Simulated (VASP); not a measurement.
Hf:

```xyz
2
Lattice="3.1967 0.0000 0.0000 -1.5983 2.7684 0.0000 0.0000 0.0000 5.0578" Properties=species:S:1:pos:R:3 pbc="T T T"
Hf    0.0000    1.8456    1.2645
Hf    1.5984    0.9228    3.7934
```

- Program: VASP 6.6.1
- Task: relaxation of cell and atoms
- Functional: PBEsol
- Potentials or basis: VASP PAW PBE potentials, release 64 (Hf_pv)
- Cutoff: 500 eV
- k mesh: 6 × 6 × 4
- Occupations: fermi-dirac, width 0.05 eV
- Spin: no spin polarisation

At the start: pressure -4.0 GPa; volume 22.38 Å³/atom.

**Question.** How do energy, volume and symmetry change on relaxing?

**Answer.** Over 5 steps the energy falls by 10.9 meV/atom and the volume is 21.53 Å³/atom (-3.8 %); space group P6_3/mmc (No. 194, to 0.1 Å) before and after.

Step by step:
```csv
step,energy change (eV),largest force (eV/Å),pressure (GPa),volume (Å³)
1,0.0000,0.0000,-3.97,44.76
2,0.0060,0.0000,5.06,41.26
3,-0.0216,0.0000,-0.02,43.08
4,-0.0216,0.0000,0.07,43.05
5,-0.0218,0.0000,0.06,43.05
```

Final structure:
```
Hf
1.0
     3.15037    0.00000    0.00000
    -1.57518    2.72830    0.00000
     0.00000    0.00000    5.00883
Hf
2
Direct
  0.33333 0.66667 0.25000
  0.66667 0.33333 0.75000
```

Caveat: the k points lie up to 0.38 Å⁻¹ apart in the final cell, too coarse for converged energies and pressures of a metal; the PAW data sets were made with another functional, which shifts forces and pressure a little.

Run time: the PBEsol cell relaxation behind this (2 atoms in its input) took 38 s (wall time) on one MPI rank of Intel Xeon 8481C. Launch command: `mpirun -np 1 vasp_std > vasp.out`. The host was shared with other jobs, which can slow a run.
